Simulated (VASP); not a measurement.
# BeS (P1) in VASP: notebook

BeS is run at these levels: PBE; tasks: single point.

All numbers are computed with VASP 6.6.1; they aren't measurements. Logs are shortened: lines on timing, memory, paths and dates and some standing lists are left out, and cuts for length are marked.

## 1. The cell of the first run

The typed cell holds 16 atoms: a = 6.885 Å, b = 6.885 Å, c = 6.885 Å, α = 60.00°, β = 60.00°, γ = 60.00°.

## 2. Single point, PBE

INCAR reads:

```
SYSTEM = BeS
  ALGO = Normal
  EDIFF = 1E-6
  ENCUT = 520
  GGA = PE
  ISIF = 2
  ISMEAR = -1
  LASPH = .TRUE.
  LCHARG = .FALSE.
  LREAL = Auto
  LWAVE = .FALSE.
  NBANDS = 46
  NELM = 60
  PREC = Accurate
  SIGMA = 0.052
```

KPOINTS reads:

```
k-points
0
G
  2 2 2
  0 0 0
```

POSCAR reads:

```
BeS
1.0
    0.0000000000      4.8686132732      4.8686132732
    4.8686132732      0.0000000000      4.8686132732
    4.8686132732      4.8686132732      0.0000000000
Be S
8 8
Direct
    0.0006096192      0.0227861598     -0.0243962692
   -0.0059238634      0.0083432382      0.4851660766
    0.0028152780      0.5099309312     -0.0029726124
    0.0108949915      0.4857821657      0.4991941984
    0.5043837664      0.0127961488     -0.0108228970
    0.5240055755     -0.0284145592      0.5074862926
    0.4985697906      0.4932723889      0.0127994352
    0.4883859873      0.5299668212      0.4924150606
    0.1190033933      0.1373850134      0.1188271624
    0.1271629035      0.1274319740      0.6059462591
    0.1367997339      0.6230564700      0.1224821046
    0.1136406753      0.6375177747      0.6262217451
    0.6357260941      0.1124863425      0.1209908175
    0.6217079341      0.1083993471      0.6328519698
    0.6177622520      0.6188831051      0.1427822382
    0.6215232819      0.6251522413      0.6414597596
```

Potentials or basis: VASP PAW PBE potentials, release 64 (Be, S).

Command:

```bash
> cat potpaw_PBE.64/Be/POTCAR potpaw_PBE.64/S/POTCAR > POTCAR
> mpirun -np 1 vasp_std > vasp.out
```

OUTCAR:

```text
SYSTEM = BeS
   EDIFF = 1E-6
   ENCUT = 520
   GGA = PE
   ISIF = 2
   ISMEAR = -1
   LASPH = .TRUE.
   LREAL = Auto
   NELM = 60
   PREC = Accurate

 ion  position               nearest neighbor table
   1  0.001  0.023  0.976-  13 2.06  10 2.08   9 2.12  11 2.25
   2  0.994  0.008  0.485-   9 2.06  12 2.09  10 2.10  14 2.10
   3  0.003  0.510  0.997-  12 2.09   9 2.10  11 2.10  15 2.17
   4  0.011  0.486  0.499-  10 2.02  11 2.12  12 2.15  16 2.19
   5  0.504  0.013  0.989-  14 2.01  13 2.04   9 2.17  15 2.22
   6  0.524  0.972  0.507-  16 1.95  14 2.03  13 2.18  10 2.24
[... 8 lines left out ...]
  15  0.618  0.619  0.143-   8 1.97   7 2.11   3 2.17   5 2.22
  16  0.622  0.625  0.641-   6 1.95   7 2.09   8 2.13   4 2.19

  LATTYP: Found a face centered cubic cell.
 ALAT       =     9.7372265464

  Lattice vectors:

 A1 = (   0.0000000000,   4.8686132732,   4.8686132732)
 A2 = (   4.8686132732,   0.0000000000,   4.8686132732)
 A3 = (   4.8686132732,   4.8686132732,   0.0000000000)

Analysis of symmetry for initial positions (statically):
=====================================================================
 Subroutine PRICEL returns:
 Original cell was already a primitive cell.

 Routine SETGRP: Setting up the symmetry group for a
 face centered cubic supercell.

 Subroutine GETGRP returns: Found  1 space group operations
 (whereof  1 operations were pure point group operations)
 out of a pool of 48 trial point group operations.

The static configuration has the point symmetry C_1 .

Analysis of symmetry for dynamics (positions and initial velocities):
=====================================================================
 Subroutine PRICEL returns:
 Original cell was already a primitive cell.

 Routine SETGRP: Setting up the symmetry group for a
 face centered cubic supercell.

 Subroutine GETGRP returns: Found  1 space group operations
 (whereof  1 operations were pure point group operations)
 out of a pool of 48 trial point group operations.

The dynamic configuration has the point symmetry C_1 .

 Subroutine INISYM returns: Found  1 space group operations
 (whereof  1 operations are pure point group operations),
 and found     1 'primitive' translations

----------------------------------------------------------------------------------------

                                     Primitive cell

  volume of cell :     230.8053

[... 94 lines left out ...]
   LNONCOLLINEAR =      F non collinear calculations
   LSORBIT =      F    spin-orbit coupling
   LASPH  =      T    aspherical Exc in radial PAW
   ENCUT  =  520.0 eV  38.22 Ry    6.18 a.u.  12.80 12.80 12.80*2*pi/ulx,y,z
   NELM   =     60;   NELMIN=  2; NELMDL= -5     # of ELM steps
   EDIFF  = 0.1E-05   stopping-criterion for ELM
   LREAL  =      T    real-space projection
   EDIFFG = 0.1E-04   stopping-criterion for IOM
   NSW    =      0    number of steps for IOM
[... 5 lines left out ...]
   TEBEG  =    0.0;   TEEND  =   0.0 temperature during run
   PSTRESS=    0.0 pullay stress
   NELECT =      64.0000    total number of electrons
   NUPDOWN=      -1.0000    fix difference up-down
   EMIN   =  10.00;   EMAX   =-10.00  energy-range for DOS
   EFERMI =   0.00;   METHOD = LEGACY
   ISMEAR =    -1;   SIGMA  =   0.05  broadening in eV -4-tet -1-fermi 0-gaus
   EFERMI_NEDOS =   21; number of points for ismear=-14 and -15
   IALGO  =     38    algorithm
   IMIX   =      4    mixing-type and parameters
     AMIX     =   0.40;   BMIX     =  1.00
     AMIX_MAG =   1.60;   BMIX_MAG =  1.00
  volume/ion in A,a.u.               =      14.43        97.35
  Fermi-wavevector in a.u.,A,eV,Ry     =   1.067545  2.017368 15.505913  1.139652
  Thomas-Fermi vector in A             =   2.203165
   LORBIT       =      0    0 simple, 1 ext, 2 COOP (PROOUT), +10 PAW based schemes
   GGA     = PE    functional components
[... 5 lines left out ...]
 non-spin polarized calculation
  energy-cutoff  :      520.00
  volume of cell :      230.81
 maximum number of plane-waves:      6230
 NGX is ok and might be reduce to    54
   NGX = 25   NGY = 25   NGZ = 25

 number of electron      64.0000000 magnetization

 Free energy of the ion-electron system (eV)
  ---------------------------------------------------
  ext. energy  EPLUGINS =         0.00000000
  ---------------------------------------------------
  free energy    TOTEN  =       -79.03507724 eV

  energy without entropy =      -79.03507724  energy(sigma->0) =      -79.03507724

 E-fermi :   5.4164     XC(G=0):  -9.6721

 val. band max:        4.2715385520   @ k =   0.0000   0.0000   0.0000
 cond. band min:       7.0531780581   @ k =   0.0000   0.0000   0.0000
 fundamental gap:      2.7816395061
 Fermi energy:         5.4164233456

 k-point     1 :       0.0000    0.0000    0.0000
  band No.  band energies     occupation
      1      -9.5558      2.00000
      2      -8.0615      2.00000
      3      -7.9971      2.00000
      4      -7.9653      2.00000
      5      -7.8768      2.00000
      6      -7.4894      2.00000
[... 365 lines left out ...]
     43      11.6132      0.00000
     44      11.6820      0.00000
 [bands above 44 left out]

------------------------ aborting loop because EDIFF is reached ----------------------------------------

  FORCE on cell =-STRESS in cart. coord.  units (eV):
  Direction    XX          YY          ZZ          XY          YZ          ZX
  --------------------------------------------------------------------------------------
  -------------------------------------------------------------------------------------
  Total        3.0290301      2.6558331      3.0433324      0.6053799     -1.0230768      0.1232598
  in kB       21.0265652     18.4359503     21.1258472      4.2023549     -7.1018745      0.8556306
  external PRESSURE =      20.1961209 kB  Pullay stress =       0.0000000 kB

 VOLUME and BASIS-vectors are now :
 -----------------------------------------------------------------------------
  energy-cutoff  :      520.00
  volume of cell :      230.81
      direct lattice vectors                 reciprocal lattice vectors
     0.000000000  4.868613273  4.868613273    -0.102698648  0.102698648  0.102698648
     4.868613273  0.000000000  4.868613273     0.102698648 -0.102698648  0.102698648
     4.868613273  4.868613273  0.000000000     0.102698648  0.102698648 -0.102698648

 POSITION                                       TOTAL-FORCE (eV/Angst)
 -----------------------------------------------------------------------------------
      4.86077      4.75281      0.11391        -0.301922      0.644562     -0.320747
      2.40271      7.20186      4.88039         0.266982      0.172518     -0.231102
      7.33680      4.86785      2.49636         0.210311      0.010743     -0.298106
      4.79547      2.48343      2.41813         0.594503     -0.490457      0.442319
      4.87822      7.27157      2.51795        -0.046463      0.257685     -1.037683
      7.20103      5.02194      7.28145         0.645799     -1.370495      0.417997
[... 8 lines left out ...]
      3.70825      3.70280      6.02075        -0.457013     -0.577135      1.057840
      6.16664      6.14898      6.06958        -1.419744      0.410742     -0.536252
 -----------------------------------------------------------------------------------
    total drift:                                0.000929     -0.000074     -0.000323

  FREE ENERGIE OF THE ION-ELECTRON SYSTEM (eV)
  ---------------------------------------------------
  free  energy   TOTEN  =       -79.0350772404 eV

  energy  without entropy=      -79.0350772403  energy(sigma->0) =      -79.03507724
```

OSZICAR:

```text
N       E                     dE             d eps       ncg     rms          rms(c)
DAV:   1     0.276802573122E+03    0.27680E+03   -0.27052E+04   736   0.121E+03
DAV:   2    -0.530190931647E+02   -0.32982E+03   -0.30740E+03   926   0.215E+02
DAV:   3    -0.799338494076E+02   -0.26915E+02   -0.26671E+02   960   0.696E+01
DAV:   4    -0.805484590302E+02   -0.61461E+00   -0.61239E+00   936   0.123E+01
DAV:   5    -0.805664403656E+02   -0.17981E-01   -0.17971E-01   946   0.198E+00    0.160E+01
DAV:   6    -0.793531486130E+02    0.12133E+01   -0.12163E+00   872   0.360E+00    0.110E+01
DAV:   7    -0.790381100168E+02    0.31504E+00   -0.13798E+00   844   0.414E+00    0.250E+00
DAV:   8    -0.790344478863E+02    0.36621E-02   -0.11890E-01   872   0.133E+00    0.868E-01
DAV:   9    -0.790344563291E+02   -0.84428E-05   -0.70395E-03   922   0.337E-01    0.227E-01
DAV:  10    -0.790348666061E+02   -0.41028E-03   -0.59083E-04   864   0.100E-01    0.660E-02
DAV:  11    -0.790350191481E+02   -0.15254E-03   -0.12270E-04   900   0.444E-02    0.385E-02
DAV:  12    -0.790350577041E+02   -0.38556E-04   -0.21051E-05   896   0.186E-02    0.174E-02
DAV:  13    -0.790350758917E+02   -0.18188E-04   -0.17062E-05   840   0.174E-02    0.662E-03
DAV:  14    -0.790350771089E+02   -0.12171E-05   -0.18050E-06   752   0.563E-03    0.303E-03
DAV:  15    -0.790350772404E+02   -0.13149E-06   -0.11539E-07   520   0.163E-03
   1 F= -.79035077E+02 E0= -.79035077E+02  d E =-.867224E-10
```

It took 1.9 min on 1 thread of AMD EPYC 9R45 (Zen 5), shared host; peak memory 0.35 GiB.

Results:

- Free energy: -79.0351 eV
- Pressure: 2.0 GPa
- Largest force: 1.572 eV/Å
- Band gap on the k mesh: 2.78 eV, direct

Forces on the atoms (eV/Å):
```
Be  -0.302  0.645 -0.321
Be   0.267  0.173 -0.231
Be   0.210  0.011 -0.298
Be   0.595 -0.490  0.442
Be  -0.046  0.258 -1.038
Be   0.646 -1.370  0.418
Be  -0.135  0.294  0.049
Be   0.163  0.892 -0.988
S   -0.544 -0.084  0.269
S   -0.130  0.746 -0.037
S    0.597 -0.595 -0.175
S   -0.594  0.200 -0.007
S    0.661  0.083  0.156
S    0.491 -0.593  1.239
S   -0.457 -0.577  1.058
S   -1.420  0.411 -0.536
```

Caveat: the k points lie up to 0.56 Å⁻¹ apart; forces of over 1 eV/Å act on the atoms, so gaps and moduli don't describe the material at rest.

## 3. Single point, PBE

INCAR reads:

```
SYSTEM = BeS
PREC = Accurate ; ENCUT = 520
EDIFF = 1E-7 ; ISMEAR = -1
SIGMA = 0.052 ; LREAL = Auto
LASPH = .True. ; NELM = 100
ALGO = Normal ; ISIF = 2
LWAVE = .False. ; LCHARG = .False.
GGA = PE ; NBANDS = 46
```

KPOINTS reads:

```
regular mesh
0
Gamma
  2 2 2
  0 0 0
```

POSCAR reads:

```
BeS
1.0
    0.0000000000      4.8686132732      4.8686132732
    4.8686132732      0.0000000000      4.8686132732
    4.8686132732      4.8686132732      0.0000000000
Be S
8 8
Direct
   -0.0037685269      0.0141936720     -0.0235148067
   -0.0067676355      0.0147454719      0.4853632580
    0.0040060689      0.4962840268      0.0072907824
    0.0136829516      0.5000633370      0.4918106791
    0.5037263924      0.0072396385     -0.0008673928
    0.5251532329     -0.0314535149      0.5093760504
    0.5031092762      0.5003320994      0.0067200860
    0.4751492612      0.5156741477      0.5120558689
    0.1242638234      0.1295051516      0.1046280473
    0.1232596360      0.1389885501      0.6117510948
    0.1312781411      0.6271945067      0.1214800739
    0.1161225935      0.6324059495      0.6323769885
    0.6323578866      0.1186841032      0.1235421600
    0.6162538143      0.1267470767      0.6252954033
    0.6190259589      0.6204586050      0.1541773721
    0.6334212284      0.6012151378      0.6300557937
```

Potentials or basis: VASP PAW PBE potentials, release 64 (Be, S).

Command:

```bash
> cat potpaw_PBE.64/Be/POTCAR potpaw_PBE.64/S/POTCAR > POTCAR
> mpirun -np 1 vasp_std > vasp.out
```

Wall time 2.1 min (1 thread of Intel Xeon 6975P-C (Granite Rapids), shared host); peak memory 0.38 GiB.

The run converged. Its results:

```yaml
Free_energy: -79.2011 eV
Pressure: 1.4 GPa
Largest_force: 1.545 eV/Å
Band_gap_on_the_k_mesh: 2.89 eV, direct
```

Forces on the atoms (eV/Å):
```
Be  -0.138  0.535 -0.167
Be   0.066  0.144 -0.028
Be   0.267 -0.288 -0.141
Be   0.310 -0.216 -0.063
Be  -0.383 -0.096 -0.561
Be   0.366 -0.970  0.006
Be  -0.029  0.256 -0.017
Be  -0.663  0.584 -0.250
S    0.446  0.737 -0.035
S   -1.120  0.486 -0.177
S    0.032 -0.212  0.188
S    0.310 -0.572 -0.091
S    0.634  0.031 -0.114
S   -0.059  0.346  0.207
S   -0.889 -1.044  0.714
S    0.849  0.278  0.528
```

Stress tensor (GPa, compression positive):
```
 1.31  0.30 -0.13
 0.30  1.25  0.15
-0.13  0.15  1.50
```

Levels at points of the mesh, in eV from the valence-band top:
| k point | band 28 | band 29 | band 30 | band 31 | band 32 | band 33 | band 34 | band 35 | band 36 | band 37 |
| --- | --- | --- | --- | --- | --- | --- | --- | --- | --- | --- |
| (0.00, 0.00, 0.00) | -0.98 | -0.85 | -0.16 | -0.07 | 0.00 | 2.89 | 3.05 | 3.11 | 4.69 | 4.77 |
| (0.50, 0.00, 0.00) | -1.93 | -0.79 | -0.71 | -0.67 | -0.51 | 4.44 | 4.47 | 4.57 | 4.61 | 4.66 |
| (0.00, 0.50, 0.00) | -1.79 | -0.82 | -0.71 | -0.67 | -0.49 | 4.44 | 4.52 | 4.57 | 4.60 | 4.66 |
| (0.00, 0.00, 0.50) | -1.82 | -0.76 | -0.67 | -0.55 | -0.52 | 4.35 | 4.59 | 4.59 | 4.65 | 4.69 |
| (0.50, 0.50, 0.50) | -1.89 | -0.74 | -0.69 | -0.58 | -0.51 | 4.47 | 4.50 | 4.57 | 4.65 | 4.70 |
| (0.50, 0.50, 0.00) | -1.54 | -1.28 | -1.19 | -1.12 | -0.96 | 4.33 | 4.34 | 5.55 | 5.66 | 5.71 |
| (0.00, 0.50, 0.50) | -1.49 | -1.35 | -1.15 | -1.10 | -0.98 | 4.28 | 4.37 | 5.59 | 5.65 | 5.70 |
| (0.50, 0.00, 0.50) | -1.60 | -1.27 | -1.20 | -1.10 | -1.01 | 4.31 | 4.36 | 5.56 | 5.66 | 5.77 |

Caveat: the k points lie up to 0.56 Å⁻¹ apart; forces of over 1 eV/Å act on the atoms, so gaps and moduli don't describe the material at rest.

## 4. Single point, PBE

INCAR reads:

```
SYSTEM = BeS
PREC = Accurate ; ENCUT = 520
EDIFF = 1E-6 ; ISMEAR = -1
SIGMA = 0.052 ; LREAL = Auto
LASPH = .TRUE. ; NELM = 80
ALGO = Normal ; ISIF = 2
LWAVE = .FALSE. ; LCHARG = .FALSE.
GGA = PE ; NBANDS = 46
```

KPOINTS reads:

```
regular mesh
0
G
  2 2 2
  0 0 0
```

POSCAR reads:

```
BeS
1.0
    0.0000000000      4.8686132732      4.8686132732
    4.8686132732      0.0000000000      4.8686132732
    4.8686132732      4.8686132732      0.0000000000
Be S
8 8
Direct
    0.0154462874     -0.0112520747     -0.0173513473
   -0.0079184765      0.0164317837      0.4839819611
   -0.0137829801      0.5134334686      0.0090023581
   -0.0023669984      0.5197535434      0.4919651378
    0.4893608028     -0.0110948430      0.0157039583
    0.4894851709      0.0020699939      0.4911020584
    0.5179238643      0.4858512819      0.0151320296
    0.4879926514      0.4725558123      0.5418248179
    0.1251512424      0.1305895466      0.1071241380
    0.1400055748      0.1254626247      0.5948562429
    0.1363088343      0.6335150949      0.1146488679
    0.0972590086      0.6496088973      0.6350285649
    0.6290043649      0.1181155635      0.1306320639
    0.6205718817      0.1207164067      0.6232919580
    0.6221325930      0.6255541012      0.1405486453
    0.6362735806      0.5998819040      0.6450534934
```

Potentials or basis: VASP PAW PBE potentials, release 64 (Be, S).

Command:

```bash
> cat potpaw_PBE.64/Be/POTCAR potpaw_PBE.64/S/POTCAR > POTCAR
> mpirun -np 1 vasp_std > vasp.out
```

OUTCAR:

```text
SYSTEM = BeS
   PREC = Accurate
   ENCUT = 520
   EDIFF = 1E-6
   ISMEAR = -1
   LREAL = Auto
   LASPH = .TRUE.
   NELM = 80
   ISIF = 2
   GGA = PE

 ion  position               nearest neighbor table
   1  0.015  0.989  0.983-  11 2.00   9 2.12  13 2.18  10 2.18
   2  0.992  0.016  0.484-  12 2.07  10 2.07  14 2.09   9 2.12
   3  0.986  0.513  0.009-  15 2.05  12 2.10  11 2.12   9 2.16
   4  0.998  0.520  0.492-  16 2.05  12 2.10  11 2.12  10 2.22
   5  0.489  0.989  0.016-  15 2.04   9 2.06  13 2.16  14 2.21
   6  0.489  0.002  0.491-  10 1.97  13 2.03  14 2.15  16 2.27
[... 595 lines left out ...]
  Total        2.4019531      2.1572681      2.7245827     -1.4158739      0.0850279      0.0733475
  in kB       16.6735959     14.9750705     18.9131881     -9.8285470      0.5902368      0.5091552
  external PRESSURE =      16.8539515 kB  Pullay stress =       0.0000000 kB

 VOLUME and BASIS-vectors are now :
 -----------------------------------------------------------------------------
  energy-cutoff  :      520.00
  volume of cell :      230.81
      direct lattice vectors                 reciprocal lattice vectors
     0.000000000  4.868613273  4.868613273    -0.102698648  0.102698648  0.102698648
     4.868613273  0.000000000  4.868613273     0.102698648 -0.102698648  0.102698648
     4.868613273  4.868613273  0.000000000     0.102698648  0.102698648 -0.102698648

 POSITION                                       TOTAL-FORCE (eV/Angst)
 -----------------------------------------------------------------------------------
      9.59797      4.85934      4.88903         0.601219     -0.610688      0.457527
      2.43632      7.18638      4.91006        -0.160369     -0.001863      0.020128
      2.54354      4.84534      7.30122        -0.448872      0.153825      0.178500
      4.92567      7.25228      7.38757        -0.393724      0.385191     -0.175306
      4.89105      2.45896      7.19711        -0.060846     -0.169043      0.813275
      2.40106      4.77410      2.39319        -0.461316      1.326918      0.199984
[... 8 lines left out ...]
      3.72986      3.71320      6.07450         0.252001      0.360509     -0.724523
      6.06111      6.23829      6.01836         0.279732     -1.080999      0.104577
 -----------------------------------------------------------------------------------
    total drift:                                0.001236      0.000972      0.001419

  FREE ENERGIE OF THE ION-ELECTRON SYSTEM (eV)
  ---------------------------------------------------
  free  energy   TOTEN  =       -78.9900699813 eV

  energy  without entropy=      -78.9900699812  energy(sigma->0) =      -78.99006998
```

stdout:

```text
POSCAR found type information on POSCAR BeS
 POSCAR found :  2 types and      16 ions
 scaLAPACK will be used
 LDA part: xc-table for (Slater+PW92), standard interpolation
 POSCAR, INCAR and KPOINTS ok, starting setup
 FFT: planning ... GRIDC
 FFT: planning ... GRID_SOFT
 FFT: planning ... GRID
 WAVECAR not read
 entering main loop
```

Run time: 2.1 min. Hardware: 1 thread of Intel Xeon 6975P-C (Granite Rapids), shared host; peak memory 0.39 GiB.

What came out:

| Item | Value |
| --- | --- |
| Free energy | -78.9901 eV |
| Pressure | 1.7 GPa |
| Largest force | 1.624 eV/Å |
| Band gap on the k mesh | 2.95 eV, direct |

Forces in eV/Å, atoms in the order of the input:
```
Be   0.601 -0.611  0.458
Be  -0.160 -0.002  0.020
Be  -0.449  0.154  0.178
Be  -0.394  0.385 -0.175
Be  -0.061 -0.169  0.813
Be  -0.461  1.327  0.200
Be   0.071 -0.448 -0.012
Be   0.486 -0.925  0.955
S    0.457 -0.070 -0.122
S    1.481 -0.343 -0.571
S   -0.255  0.508 -0.702
S   -1.084  0.746  0.111
S   -0.801 -0.200  0.126
S    0.037  0.367 -0.659
S    0.252  0.361 -0.725
S    0.280 -1.081  0.105
```

Caveat: the k points lie up to 0.56 Å⁻¹ apart; forces of over 1 eV/Å act on the atoms, so gaps and moduli don't describe the material at rest. A hybrid or GW would open this gap; PBE tends to underestimate it.
